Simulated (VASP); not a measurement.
# Pd (Im-3m) in VASP: further runs

The runs below take Pd through relaxation of cell and atoms, single point, with LDA.

Everything below comes from runs of VASP 6.6.1. Logs are shortened: lines on timing, memory, paths and dates and some standing lists are left out, and cuts for length are marked.

### 1 The cell of the first run

It takes space group Im-3m (No. 229, cubic). Conventional cell: a = 3.086 Å, b = 3.086 Å, c = 3.086 Å, α = 90.00°, β = 90.00°, γ = 90.00°. Within 3.5 Å of Pd (site symmetry m-3m) lie 14 Pd at 2.67 to 3.09 Å.

This isn't the form of Pd at room conditions, which is fcc.

### 2 Relaxation of cell and atoms, LDA

INCAR

```
SYSTEM = Pd
PREC = Accurate
ENCUT = 500
EDIFF = 1E-7
ISMEAR = 0
SIGMA = 0.1
LREAL = .False.
LASPH = .True.
NELM = 120
ALGO = Normal
ISIF = 3
LWAVE = .False.
LCHARG = .False.
IBRION = 2
NSW = 100
EDIFFG = -0.002
GGA_COMPAT = .False.
NELMIN = 4
```

KPOINTS

```
Automatic mesh
0
Gamma
  18 18 18
  0 0 0
```

POSCAR

```
Pd
1.0
   -1.5431889841      1.5431889841      1.5431889841
    1.5431889841     -1.5431889841      1.5431889841
    1.5431889841      1.5431889841     -1.5431889841
Pd
1
Direct
    0.0000000000      0.0000000000      0.0000000000
```

Potentials or basis: VASP PAW LDA potentials, release 64 (Pd).

Command:

```bash
cat potpaw_LDA.64/Pd/POTCAR > POTCAR
mpirun -np 1 vasp_std > vasp.out
```

OUTCAR:

```text
SYSTEM = Pd
   PREC = Accurate
   ENCUT = 500
   EDIFF = 1E-7
   ISMEAR = 0
   LREAL = .False.
   LASPH = .True.
   NELM = 120
   ISIF = 3
   IBRION = 2
   NSW = 100
   EDIFFG = -0.002
   NELMIN = 4

 ion  position               nearest neighbor table
   1  0.000  0.000  0.000-

  LATTYP: Found a body centered cubic cell.
 ALAT       =     3.0863779682

  Lattice vectors:

 A1 = (  -1.5431889841,   1.5431889841,   1.5431889841)
 A2 = (   1.5431889841,  -1.5431889841,   1.5431889841)
 A3 = (   1.5431889841,   1.5431889841,  -1.5431889841)

Analysis of symmetry for initial positions (statically):
=====================================================================
 Subroutine PRICEL returns:
 Original cell was already a primitive cell.

 Routine SETGRP: Setting up the symmetry group for a
 body centered cubic supercell.

 Subroutine GETGRP returns: Found 48 space group operations
 (whereof 48 operations were pure point group operations)
 out of a pool of 48 trial point group operations.

The static configuration has the point symmetry O_h .

Analysis of symmetry for dynamics (positions and initial velocities):
=====================================================================
 Subroutine PRICEL returns:
 Original cell was already a primitive cell.

 Routine SETGRP: Setting up the symmetry group for a
 body centered cubic supercell.

 Subroutine GETGRP returns: Found 48 space group operations
 (whereof 48 operations were pure point group operations)
 out of a pool of 48 trial point group operations.

The dynamic configuration has the point symmetry O_h .

 Subroutine INISYM returns: Found 48 space group operations
 (whereof 48 operations are pure point group operations),
 and found     1 'primitive' translations

----------------------------------------------------------------------------------------

                                     Primitive cell

  volume of cell :      14.7000

  direct lattice vectors                    reciprocal lattice vectors
    -1.543188984  1.543188984  1.543188984     0.000000000  0.324004386  0.324004386
     1.543188984 -1.543188984  1.543188984     0.324004386  0.000000000  0.324004386
     1.543188984  1.543188984 -1.543188984     0.324004386  0.324004386  0.000000000

  length of vectors
     2.672881726  2.672881726  2.672881726     0.458211398  0.458211398  0.458211398

  position of ions in fractional coordinates (direct lattice)
     0.000000000  0.000000000  0.000000000

  ion indices of the primitive-cell ions
   primitive index   ion index
                 1           1

[... 60 lines left out ...]
   NGXF,Y,Z  is equivalent  to a cutoff of  24.88, 24.88, 24.88 a.u.
 SYSTEM =  Pd
   PREC   = accura    normal or accurate (medium, high low for compatibility)
   ISTART =      0    job   : 0-new  1-cont  2-samecut
   ICHARG =      2    charge: 1-file 2-atom 10-const
   ISPIN  =      1    spin polarized calculation?
   LNONCOLLINEAR =      F non collinear calculations
   LSORBIT =      F    spin-orbit coupling
   LASPH  =      T    aspherical Exc in radial PAW
   ENCUT  =  500.0 eV  36.75 Ry    6.06 a.u.   4.87  4.87  4.87*2*pi/ulx,y,z
   NELM   =    120;   NELMIN=  4; NELMDL= -5     # of ELM steps
   EDIFF  = 0.1E-06   stopping-criterion for ELM
   LREAL  =      F    real-space projection
   EDIFFG = -.2E-02   stopping-criterion for IOM
   NSW    =    100    number of steps for IOM
   IBRION =      2    ionic relax: 0-MD 1-quasi-New 2-CG
   NFREE  =      1    steps in history (QN), initial steepest desc. (CG)
   ISIF   =      3    stress and relaxation
   ISYM   =      2    0-nonsym 1-usesym 2-fastsym
   POTIM  = 0.5000    time-step for ionic-motion
   TEBEG  =    0.0;   TEEND  =   0.0 temperature during run
   PSTRESS=    0.0 pullay stress
   NELECT =      10.0000    total number of electrons
   NUPDOWN=      -1.0000    fix difference up-down
   EMIN   =  10.00;   EMAX   =-10.00  energy-range for DOS
   EFERMI =   0.00;   METHOD = LEGACY
   ISMEAR =     0;   SIGMA  =   0.10  broadening in eV -4-tet -1-fermi 0-gaus
   EFERMI_NEDOS =   21; number of points for ismear=-14 and -15
   IALGO  =     38    algorithm
   IMIX   =      4    mixing-type and parameters
     AMIX     =   0.40;   BMIX     =  1.00
     AMIX_MAG =   1.60;   BMIX_MAG =  1.00
  volume/ion in A,a.u.               =      14.70        99.20
  Fermi-wavevector in a.u.,A,eV,Ry     =   1.439801  2.720829 28.205233  2.073026
  Thomas-Fermi vector in A             =   2.558616
   LORBIT       =      0    0 simple, 1 ext, 2 COOP (PROOUT), +10 PAW based schemes
   GGA     = CA    functional components
   LHFCALC =     F    Hartree Fock is set to
   AEXX    =    0.0000 exact exchange contribution
   IVDW    =     0    specifies the selected vdW correction
   LEPSILON=     F    determine dielectric tensor
   LRPA    =     F    only Hartree local field effects (RPA)
 conjugate gradient relaxation of ions
 non-spin polarized calculation
 Gauss-broadening in eV      SIGMA  =   0.10
  energy-cutoff  :      500.00
  volume of cell :       14.70
 maximum number of plane-waves:       384
   NGX =  9   NGY =  9   NGZ =  9

--------------------------------------- Ionic step        1  -------------------------------------------

 number of electron      10.0000000 magnetization

 number of electron       9.9999999 magnetization

 Free energy of the ion-electron system (eV)
  ---------------------------------------------------
  ext. energy  EPLUGINS =         0.00000000
  ---------------------------------------------------
  free energy    TOTEN  =        -6.43457084 eV

  energy without entropy =       -6.42864975  energy(sigma->0) =       -6.43161029

 E-fermi :   9.6465     XC(G=0): -13.5344

 val. band max:        9.6312803867   @ k =  -0.4444  -0.4444   0.3333
 cond. band min:       9.6539374941   @ k =   0.5000   0.5000   0.4444
 fundamental gap:      0.0226571073
 Fermi energy:         9.6465233465

 k-point     1 :       0.0000    0.0000    0.0000
  band No.  band energies     occupation
      1       2.3928      2.00000
      2       6.6332      2.00000
      3       6.6332      2.00000
      4       6.6332      2.00000
      5       8.6911      2.00000
      6       8.6911      2.00000
      7      28.9711      0.00000
      8      28.9711      0.00000
      9      28.9711      0.00000
[... 380 lines left out ...]
--------------------------------------- Ionic step        4  -------------------------------------------

 number of electron       9.9999995 magnetization

 Free energy of the ion-electron system (eV)
  ---------------------------------------------------
  ext. energy  EPLUGINS =         0.00000000
  ---------------------------------------------------
  free energy    TOTEN  =        -6.44305033 eV

  energy without entropy =       -6.43736986  energy(sigma->0) =       -6.44021010

 E-fermi :  10.1746     XC(G=0): -13.7183

 val. band max:       10.1578362291   @ k =  -0.4444  -0.4444   0.3333
 cond. band min:      10.1822903701   @ k =   0.5000   0.5000   0.4444
 fundamental gap:      0.0244541410
 Fermi energy:        10.1745509569

 k-point     1 :       0.0000    0.0000    0.0000
  band No.  band energies     occupation
      1       2.6813      2.00000
      2       7.0145      2.00000
      3       7.0145      2.00000
      4       7.0145      2.00000
      5       9.1656      2.00000
      6       9.1656      2.00000
      7      29.5483      0.00000
      8      29.5483      0.00000
      9      29.5483      0.00000
[... 304 lines left out ...]
  FREE ENERGIE OF THE ION-ELECTRON SYSTEM (eV)
  ---------------------------------------------------
  free  energy   TOTEN  =        -6.4430503343 eV

  energy  without entropy=       -6.4373698644  energy(sigma->0) =       -6.44021010

 reached required accuracy - stopping structural energy minimisation
```

OSZICAR:

```text
N       E                     dE             d eps       ncg     rms          rms(c)
DAV:   1     0.369769402494E+02    0.36977E+02   -0.51396E+03  3542   0.101E+03
DAV:   2    -0.637891232617E+01   -0.43356E+02   -0.42335E+02  3714   0.191E+02
[... 28 lines left out ...]
   3 F= -.64430483E+01 E0= -.64402059E+01  d E =-.847748E-02
       N       E                     dE             d eps       ncg     rms          rms(c)
DAV:   1    -0.644309208377E+01   -0.43813E-04   -0.86853E-04  3541   0.338E-01    0.442E-02
DAV:   2    -0.644305069524E+01    0.41389E-04   -0.20211E-04  3550   0.133E-01    0.111E-02
DAV:   3    -0.644305032235E+01    0.37289E-06   -0.17652E-06  4043   0.106E-02    0.651E-03
DAV:   4    -0.644305033426E+01   -0.11911E-07   -0.46977E-07  3727   0.548E-03
   4 F= -.64430503E+01 E0= -.64402101E+01  d E =-.847949E-02
```

CONTCAR:

```text
Pd
   1.00000000000000
    -1.5278333029858246    1.5278333029858246    1.5278333029858246
     1.5278333029858246   -1.5278333029858246    1.5278333029858246
     1.5278333029858246    1.5278333029858246   -1.5278333029858246
  Pd
     1
Direct
     0.0000000000000000    1.0000000000000000    0.0000000000000000

  0.00000000E+00  0.00000000E+00  0.00000000E+00
```

It took 24 s on 1 thread of Intel Xeon 8481C, shared host; peak memory 0.15 GiB.

Results:

- Free energy: -6.4431 eV
- Relaxed volume: 14.27 Å³/atom
- Relaxed cell: a = 2.646 Å, b = 2.646 Å, c = 2.646 Å, α = 109.47°, β = 109.47°, γ = 109.47°
- Space group after relaxing (to 0.1 Å): Im-3m (No. 229)
- Energy gained by relaxing: 8.5 meV/atom
- Ionic steps: 4
- Pressure after relaxing: 0.0 GPa
- Band gap on the k mesh: zero (bands 5 and 6 overlap by 1.77 eV)

The path:
```csv
step,energy change (eV),largest force (eV/Å),pressure (GPa),volume (Å³)
1,0.0000,0.0000,-6.08,14.70
2,0.0197,0.0000,13.20,13.54
3,-0.0085,0.0000,-0.11,14.27
4,-0.0085,0.0000,0.02,14.27
```

Final structure:
```xyz
1
Lattice="-1.5278 1.5278 1.5278 1.5278 -1.5278 1.5278 1.5278 1.5278 -1.5278" Properties=species:S:1:pos:R:3 pbc="T T T"
Pd    1.5278   -1.5278    1.5278
```

Levels at points of the mesh, in eV from the Fermi level:
| k point | band 1 | band 2 | band 3 | band 4 | band 5 | band 6 | band 7 | band 8 | band 9 |
| --- | --- | --- | --- | --- | --- | --- | --- | --- | --- |
| (0.00, 0.00, 0.00) | -7.49 | -3.16 | -3.16 | -3.16 | -1.01 | -1.01 | 19.37 | 19.37 | 19.37 |
| (0.50, 0.00, 0.00) | -5.64 | -4.44 | -1.09 | -0.75 | 0.66 | 1.26 | 8.19 | 15.15 | 18.04 |
| (0.50, 0.50, 0.50) | -5.57 | -5.57 | 0.24 | 0.24 | 0.24 | 9.25 | 9.25 | 9.25 | 18.19 |

### 3 Single point, LDA

This run uses another cell than the first one, of 14.25 Å³/atom.

INCAR

```
PREC = Accurate
ENCUT = 500
EDIFF = 1E-6
ISMEAR = 0
SIGMA = 0.1
LREAL = False
LASPH = True
NELM = 120
ALGO = Normal
ISIF = 2
LWAVE = False
LCHARG = False
NBANDS = 11
GGA_COMPAT = False
```

KPOINTS

```
regular mesh
0
Gamma
  18 18 18
```

POSCAR

```
Pd
1.0
   -1.5273333620      1.5273333620      1.5273333620
    1.5273333620     -1.5273333620      1.5273333620
    1.5273333620      1.5273333620     -1.5273333620
Pd
1
Direct
    0.0000000000      0.0000000000      0.0000000000
```

Potentials or basis: VASP PAW LDA potentials, release 64 (Pd).

Command:

```bash
cat potpaw_LDA.64/Pd/POTCAR > POTCAR
mpirun -np 1 vasp_std > vasp.out
```

Run time: 17 s. Hardware: 1 thread of Intel Xeon 8481C, shared host; peak memory 0.14 GiB.

Results (log left out):

- Free energy: -6.4429 eV
- Pressure: 0.3 GPa
- Band gap on the k mesh: zero (bands 5 and 6 overlap by 1.77 eV)

Levels at points of the mesh, in eV from the Fermi level:
| k point | band 1 | band 2 | band 3 | band 4 | band 5 | band 6 | band 7 | band 8 | band 9 | band 10 |
| --- | --- | --- | --- | --- | --- | --- | --- | --- | --- | --- |
| (0.00, 0.00, 0.00) | -7.50 | -3.16 | -3.16 | -3.16 | -1.01 | -1.01 | 19.38 | 19.38 | 19.38 | 25.79 |
| (0.50, 0.00, 0.00) | -5.65 | -4.45 | -1.09 | -0.75 | 0.66 | 1.26 | 8.20 | 15.15 | 18.05 | 24.97 |
| (0.50, 0.50, 0.50) | -5.58 | -5.58 | 0.24 | 0.24 | 0.24 | 9.25 | 9.25 | 9.25 | 18.20 | 18.20 |

The gap in the log of VASP goes by the Fermi energy; the results here count the filled bands.